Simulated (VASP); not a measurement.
**SiC62 (a cell with a defect): single point with PBEsol**

SiC62 (a cell with a defect):

```
C Si
1.0
     7.10761    0.00000    0.00000
     0.00000    7.10761    0.00000
     0.00000    0.00000    7.10761
C Si
62 1
Direct
  0.99994 0.99990 0.99952
  0.01138 0.01133 0.50078
  0.99699 0.50281 0.00256
  0.00363 0.49597 0.49962
  0.50286 0.99695 0.00256
  0.49602 0.00359 0.49962
  0.49951 0.49946 0.99927
  0.12483 0.12478 0.12441
  0.14537 0.14533 0.64272
  0.12173 0.62862 0.12155
  0.12447 0.62407 0.62506
  0.62867 0.12169 0.12156
  0.62412 0.12442 0.62507
  0.62437 0.62432 0.12526
  0.63274 0.63269 0.63626
  0.24951 0.24946 0.00318
  0.24988 0.74962 0.99787
  0.24567 0.75463 0.49941
  0.74967 0.24983 0.99787
  0.75468 0.24562 0.49941
  0.74997 0.74992 0.00086
  0.75261 0.75256 0.50179
  0.37553 0.37548 0.12352
  0.33300 0.33295 0.64936
  0.37633 0.87346 0.12209
  0.37479 0.87706 0.62554
  0.87350 0.37629 0.12209
  0.87711 0.37474 0.62553
  0.87556 0.87551 0.12545
  0.88123 0.88118 0.62510
  0.25075 0.00023 0.24779
  0.25365 0.00167 0.75585
  0.24490 0.50197 0.24389
  0.24242 0.49492 0.75692
  0.75243 0.99988 0.25109
  0.75093 0.00050 0.74946
  0.75121 0.49783 0.24801
  0.75240 0.50120 0.75264
  0.38279 0.11618 0.35710
  0.37845 0.11929 0.88446
  0.35950 0.63717 0.36334
  0.37476 0.62372 0.87502
  0.88107 0.12544 0.37715
  0.87566 0.12538 0.87464
  0.87491 0.62557 0.37407
  0.87575 0.62584 0.87641
  0.00027 0.25071 0.24779
  0.00172 0.25360 0.75584
  0.99993 0.75238 0.25109
  0.00055 0.75088 0.74946
  0.50201 0.24485 0.24389
  0.49497 0.24237 0.75692
  0.49787 0.75117 0.24801
  0.50125 0.75235 0.75264
  0.11623 0.38275 0.35710
  0.11933 0.37840 0.88446
  0.12549 0.88102 0.37715
  0.12543 0.87562 0.87464
  0.63722 0.35945 0.36334
  0.62377 0.37471 0.87503
  0.62562 0.87487 0.37407
  0.62589 0.87570 0.87641
  0.47796 0.47791 0.50585
```

| Quantity | Value |
| --- | --- |
| Program | VASP 6.6.1 |
| Task | single point |
| Functional | PBEsol |
| Potentials or basis | VASP PAW PBE potentials, release 64 (C, Si) |
| Cutoff | 520 eV |
| k mesh | 1 × 1 × 1, shifted |
| Occupations | fermi-dirac, width 0.05 eV |
| Spin | no spin polarisation |
| Dipole correction | no |
| Further INCAR settings | LREAL = Auto; ALGO = Normal; EDIFF = 1e-06; NBANDS = 163; ISYM = -1 |

```json
{
 "Pressure": "9.4 GPa",
 "Largest force": "0.048 eV/Å",
 "Band gap on the k mesh": "1.03 eV"
}
```

Forces on the atoms (eV/Å):
```
C    0.000  0.001  0.007
C    0.009  0.008  0.029
C   -0.009  0.009  0.008
C    0.003  0.001  0.003
C    0.008 -0.009  0.009
C    0.002  0.002  0.002
C    0.012  0.012  0.012
C   -0.010 -0.009  0.001
C    0.003  0.003 -0.038
C    0.002  0.008  0.006
C    0.001 -0.006 -0.004
C    0.007  0.003  0.004
C   -0.006  0.001 -0.005
C   -0.004 -0.004 -0.005
C   -0.005 -0.003 -0.002
C   -0.002 -0.003 -0.002
C    0.001 -0.003 -0.002
C    0.000 -0.004  0.015
C   -0.003  0.000 -0.003
C   -0.004  0.000  0.016
C   -0.001 -0.002 -0.002
C   -0.002  0.000  0.003
C    0.007  0.008  0.002
C   -0.010 -0.011 -0.045
C   -0.011  0.006 -0.001
C    0.003 -0.004 -0.003
C    0.007 -0.010 -0.001
C   -0.003  0.002 -0.002
C    0.000  0.000 -0.009
C    0.006  0.007 -0.020
C   -0.013 -0.012 -0.006
C    0.006 -0.006 -0.005
C    0.014  0.007 -0.006
C    0.008  0.026 -0.008
C    0.001  0.006  0.007
C    0.001 -0.005  0.001
C   -0.002  0.007  0.002
C   -0.001 -0.007  0.001
C   -0.020  0.024  0.035
C   -0.011  0.001 -0.003
C    0.002  0.005 -0.005
C    0.003 -0.006 -0.004
C    0.002 -0.013 -0.006
C   -0.003 -0.002  0.001
C   -0.002 -0.004  0.009
C    0.003 -0.002  0.003
C   -0.013 -0.012 -0.007
C   -0.006  0.006 -0.005
C    0.005  0.000  0.007
C   -0.004  0.000  0.000
C    0.007  0.014 -0.005
C    0.026  0.009 -0.007
C    0.008 -0.001  0.003
C   -0.007 -0.001  0.000
C    0.024 -0.021  0.035
C    0.002 -0.012 -0.003
C   -0.012  0.001 -0.006
C   -0.002 -0.004  0.001
C    0.005  0.002 -0.004
C   -0.005  0.004 -0.005
C   -0.004 -0.002  0.008
C   -0.003  0.004  0.002
Si  -0.005 -0.004 -0.002
```

Stress tensor (GPa, compression positive):
```
 4.33 -7.32 -2.24
-7.32  4.33 -2.24
-2.24 -2.24 19.60
```

Levels at points of the mesh, in eV from the valence-band top:
```
           k point  band 124  band 125  band 126  band 127  band 128  band 129
(0.25, 0.25, 0.25)     -1.35     -1.23      0.00      1.03      2.34      4.20
```

Wall time 4.8 min on 1 thread of Intel Xeon 8259CL, with other jobs on the host, peak memory 0.4 GiB.

Caveat: the PAW data sets were made with another functional, which shifts forces and pressure a little.
